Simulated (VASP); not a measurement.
# Ni (Fm-3m) in VASP: a series of runs, part 2 of 2

VASP 6.6.1. Earlier steps stand in the parts before.

## Step 4: Single point, LDA

Contents of INCAR:

```
SYSTEM = Ni
ALGO     = Normal         ! electronic algorithm
EDIFF    = 1E-6           ! SCF threshold, eV
ENCUT    = 600            ! plane-wave cutoff, eV
GGA_COMPAT= .FALSE.      
ISIF     = 2              ! what is computed and relaxed
ISMEAR   = 1              ! smearing method
LASPH    = .TRUE.         ! aspherical terms in the spheres
LCHARG   = .FALSE.        ! write CHGCAR
LREAL    = .FALSE.        ! projectors in reciprocal space
LWAVE    = .FALSE.        ! write WAVECAR
NBANDS   = 11             ! bands
NELM     = 120            ! most SCF steps
PREC     = Accurate       ! precision mode
SIGMA    = 0.6            ! smearing width, eV
```

Contents of KPOINTS:

```
k-points
0
G
  16 16 16
  0 0 0
```

Contents of POSCAR:

```
Ni
1.0
    0.0000000000      1.7104399105      1.7104399105
    1.7104399105      0.0000000000      1.7104399105
    1.7104399105      1.7104399105      0.0000000000
Ni
1
Direct
    0.0000000000      0.0000000000      0.0000000000
```

Potentials or basis: VASP PAW LDA potentials, release 64 (Ni).

Launch:

```console
$ cat potpaw_LDA.64/Ni/POTCAR > POTCAR
$ mpirun -np 1 vasp_std > vasp.out
```

OUTCAR:

```text
SYSTEM = Ni
   EDIFF = 1E-6
   ENCUT = 600
   ISIF = 2
   ISMEAR = 1
   LASPH = .TRUE.
   LREAL = .FALSE.
   NELM = 120
   PREC = Accurate

 ion  position               nearest neighbor table
   1  0.000  0.000  0.000-

  LATTYP: Found a face centered cubic cell.
 ALAT       =     3.4208798210

  Lattice vectors:

 A1 = (   0.0000000000,   1.7104399105,   1.7104399105)
 A2 = (   1.7104399105,   0.0000000000,   1.7104399105)
 A3 = (   1.7104399105,   1.7104399105,   0.0000000000)

Analysis of symmetry for initial positions (statically):
=====================================================================
 Subroutine PRICEL returns:
 Original cell was already a primitive cell.

 Routine SETGRP: Setting up the symmetry group for a
 face centered cubic supercell.

 Subroutine GETGRP returns: Found 48 space group operations
 (whereof 48 operations were pure point group operations)
 out of a pool of 48 trial point group operations.

The static configuration has the point symmetry O_h .

Analysis of symmetry for dynamics (positions and initial velocities):
=====================================================================
 Subroutine PRICEL returns:
 Original cell was already a primitive cell.

 Routine SETGRP: Setting up the symmetry group for a
 face centered cubic supercell.

 Subroutine GETGRP returns: Found 48 space group operations
 (whereof 48 operations were pure point group operations)
 out of a pool of 48 trial point group operations.

The dynamic configuration has the point symmetry O_h .

 Subroutine INISYM returns: Found 48 space group operations
 (whereof 48 operations are pure point group operations),
 and found     1 'primitive' translations

----------------------------------------------------------------------------------------

                                     Primitive cell

  volume of cell :      10.0081

  direct lattice vectors                    reciprocal lattice vectors
     0.000000000  1.710439911  1.710439911    -0.292322459  0.292322459  0.292322459
[... 106 lines left out ...]
  Fermi-wavevector in a.u.,A,eV,Ry     =   1.636655  3.092829 36.445082  2.678638
  Thomas-Fermi vector in A             =   2.727925
   LORBIT       =      0    0 simple, 1 ext, 2 COOP (PROOUT), +10 PAW based schemes
   GGA     = CA    functional components
   LHFCALC =     F    Hartree Fock is set to
   AEXX    =    0.0000 exact exchange contribution
   IVDW    =     0    specifies the selected vdW correction
   LEPSILON=     F    determine dielectric tensor
   LRPA    =     F    only Hartree local field effects (RPA)
 non-spin polarized calculation
 Methfessel and Paxton  Order N= 1 SIGMA  =   0.60
  energy-cutoff  :      600.00
  volume of cell :       10.01
 maximum number of plane-waves:       343
   NGX =  9   NGY =  9   NGZ =  9

 number of electron      10.0000000 magnetization

 number of electron       9.9999994 magnetization

 Free energy of the ion-electron system (eV)
  ---------------------------------------------------
  ext. energy  EPLUGINS =         0.00000000
  ---------------------------------------------------
  free energy    TOTEN  =        -6.57658869 eV

  energy without entropy =       -6.52478684  energy(sigma->0) =       -6.55932141

 E-fermi :  10.1651     XC(G=0): -14.1147

 val. band max:       10.1620409238   @ k =   0.3750   0.3125   0.0000
 cond. band min:      10.1755905719   @ k =   0.5000   0.2500   0.0000
 fundamental gap:      0.0135496482
 Fermi energy:        10.1651241934

 k-point     1 :       0.0000    0.0000    0.0000
  band No.  band energies     occupation
      1       0.7144      2.00000
      2       8.0082      2.00000
      3       8.0082      2.00000
      4       8.0082      2.00000
      5       9.2848      2.05818
      6       9.2848      2.05818
      7      34.7418      0.00000
      8      39.1948      0.00000
      9      39.1948      0.00000
     10      39.1948      0.00000
     11      42.5331      0.00000
[... 309 lines left out ...]
 k-point    24 :      -0.0625    0.0625    0.0000
  band No.  band energies     occupation
      1       1.1454      2.00000
      2       7.8736      2.00000
      3       8.1049      2.00001
      4       8.1243      2.00002
      5       9.1848      2.04302
      6       9.3022      2.06059
      7      33.6004      0.00000
      8      35.5539      0.00000
      9      37.8390      0.00000
     10      39.8054      0.00000
     11      42.5956      0.00000

 [... further k-points ...]
[... 5 lines left out ...]
  --------------------------------------------------------------------------------------
  -------------------------------------------------------------------------------------
  Total       -0.0328827     -0.0328827     -0.0328827      0.0000000     -0.0000000     -0.0000000
  in kB       -5.2641008     -5.2641008     -5.2641008      0.0000000     -0.0000000     -0.0000000
  external PRESSURE =      -5.2641008 kB  Pullay stress =       0.0000000 kB

 VOLUME and BASIS-vectors are now :
 -----------------------------------------------------------------------------
  energy-cutoff  :      600.00
  volume of cell :       10.01
      direct lattice vectors                 reciprocal lattice vectors
     0.000000000  1.710439911  1.710439911    -0.292322459  0.292322459  0.292322459
     1.710439911  0.000000000  1.710439911     0.292322459 -0.292322459  0.292322459
     1.710439911  1.710439911  0.000000000     0.292322459  0.292322459 -0.292322459

 POSITION                                       TOTAL-FORCE (eV/Angst)
 -----------------------------------------------------------------------------------
      0.00000      0.00000      0.00000        -0.000000      0.000000      0.000000
 -----------------------------------------------------------------------------------
    total drift:                                0.000000      0.000000      0.000000

  FREE ENERGIE OF THE ION-ELECTRON SYSTEM (eV)
  ---------------------------------------------------
  free  energy   TOTEN  =        -6.5765886929 eV

  energy  without entropy=       -6.5247868404  energy(sigma->0) =       -6.55932141
```

stdout:

```text
POSCAR found type information on POSCAR Ni
 POSCAR found :  1 types and       1 ions
 scaLAPACK will be used
 LDA part: xc-table for (Slater(with rela. corr.)+CA(PZ))
 , standard interpolation
 POSCAR, INCAR and KPOINTS ok, starting setup
 FFT: planning ... GRIDC
 FFT: planning ... GRID_SOFT
 FFT: planning ... GRID
 WAVECAR not read
 entering main loop
```

Wall time 14 s (1 thread of Intel Xeon 6975P-C, shared host); peak memory 0.13 GiB.

What came out:

```yaml
Free_energy: -6.5766 eV
Pressure: -0.5 GPa
Band_gap_on_the_k_mesh: zero (band 5 reaches 10.32 eV, above the bottom of band 6 at 9.23 eV)
```

Caveat: the run has no spin polarisation.

## Step 5: Single point, LDA

Contents of INCAR:

```
SYSTEM = Ni
PREC     = Accurate       ! precision mode
ENCUT    = 600            ! plane-wave cutoff, eV
EDIFF    = 1E-6           ! SCF threshold, eV
ISMEAR   = 1              ! smearing method
SIGMA    = 1.0            ! smearing width, eV
LREAL    = .False.        ! projectors in reciprocal space
LASPH    = .True.         ! aspherical terms in the spheres
NELM     = 120            ! most SCF steps
ALGO     = Normal         ! electronic algorithm
ISIF     = 2              ! what is computed and relaxed
LWAVE    = .False.        ! write WAVECAR
LCHARG   = .False.        ! write CHGCAR
GGA      = CA             ! functional
NBANDS   = 11             ! bands
GGA_COMPAT= .False.
```

Contents of KPOINTS:

```
regular mesh
0
Gamma
  16 16 16
  0 0 0
```

POSCAR is that of step 4.

Potentials or basis: VASP PAW LDA potentials, release 64 (Ni).

Launch:

```console
$ cat potpaw_LDA.64/Ni/POTCAR > POTCAR
$ mpirun -np 1 vasp_std > vasp.out
```

OUTCAR:

```text
SYSTEM = Ni
   PREC = Accurate
   ENCUT = 600
   EDIFF = 1E-6
   ISMEAR = 1
   LREAL = .False.
   LASPH = .True.
   NELM = 120
   ISIF = 2
   GGA = CA

 ion  position               nearest neighbor table
   1  0.000  0.000  0.000-

  LATTYP: Found a face centered cubic cell.
 ALAT       =     3.4208798210

  Lattice vectors:

 A1 = (   0.0000000000,   1.7104399105,   1.7104399105)
 A2 = (   1.7104399105,   0.0000000000,   1.7104399105)
 A3 = (   1.7104399105,   1.7104399105,   0.0000000000)

[... 515 lines left out ...]
     11      42.5949      0.00000

 [... further k-points ...]

------------------------ aborting loop because EDIFF is reached ----------------------------------------

  FORCE on cell =-STRESS in cart. coord.  units (eV):
  Direction    XX          YY          ZZ          XY          YZ          ZX
  --------------------------------------------------------------------------------------
  -------------------------------------------------------------------------------------
  Total       -0.0477839     -0.0477839     -0.0477839      0.0000000      0.0000000      0.0000000
  in kB       -7.6495984     -7.6495984     -7.6495984      0.0000000      0.0000000      0.0000000
  external PRESSURE =      -7.6495984 kB  Pullay stress =       0.0000000 kB

 VOLUME and BASIS-vectors are now :
 -----------------------------------------------------------------------------
  energy-cutoff  :      600.00
  volume of cell :       10.01
      direct lattice vectors                 reciprocal lattice vectors
     0.000000000  1.710439911  1.710439911    -0.292322459  0.292322459  0.292322459
     1.710439911  0.000000000  1.710439911     0.292322459 -0.292322459  0.292322459
     1.710439911  1.710439911  0.000000000     0.292322459  0.292322459 -0.292322459

 POSITION                                       TOTAL-FORCE (eV/Angst)
 -----------------------------------------------------------------------------------
      0.00000      0.00000      0.00000         0.000000      0.000000      0.000000
 -----------------------------------------------------------------------------------
    total drift:                                0.000000     -0.000000     -0.000000

  FREE ENERGIE OF THE ION-ELECTRON SYSTEM (eV)
  ---------------------------------------------------
  free  energy   TOTEN  =        -6.6089791367 eV

  energy  without entropy=       -6.5344249323  energy(sigma->0) =       -6.58412774
```

stdout:

```text
POSCAR found type information on POSCAR Ni
 POSCAR found :  1 types and       1 ions
 scaLAPACK will be used
 LDA part: xc-table for (Slater(with rela. corr.)+CA(PZ))
 , standard interpolation
 POSCAR, INCAR and KPOINTS ok, starting setup
 FFT: planning ... GRIDC
 FFT: planning ... GRID_SOFT
 FFT: planning ... GRID
 WAVECAR not read
 entering main loop
```

Run time: 13 s. Hardware: 1 thread of Intel Xeon 6975P-C, shared host; peak memory 0.13 GiB.

What came out:

- Free energy: -6.6090 eV
- Pressure: -0.8 GPa
- Band gap on the k mesh: zero (band 5 reaches 10.31 eV, above the bottom of band 6 at 9.22 eV)

Caveat: the run has no spin polarisation.

## Step 6: The runs side by side

| smearing | gap on the mesh (eV) | pressure (GPa) |
| --- | --- | --- |
| methfessel-paxton 0.1 eV | none | -0.8 |
| methfessel-paxton 0.2 eV | none | -0.7 |
| methfessel-paxton 0.6 eV | none | -0.5 |
| methfessel-paxton 1 eV | none | -0.8 |

Alike in all rows: task single point; level LDA; potentials or basis VASP PAW LDA potentials, release 64 (Ni); no spin polarisation; cell as given; k mesh 16 × 16 × 16; cutoff (eV) 600.

Every run on the cell as given and a fine mesh finds a metal.

Caveats: the run has no spin polarisation.

Absolute energies hang on the potentials; compare differences alone.
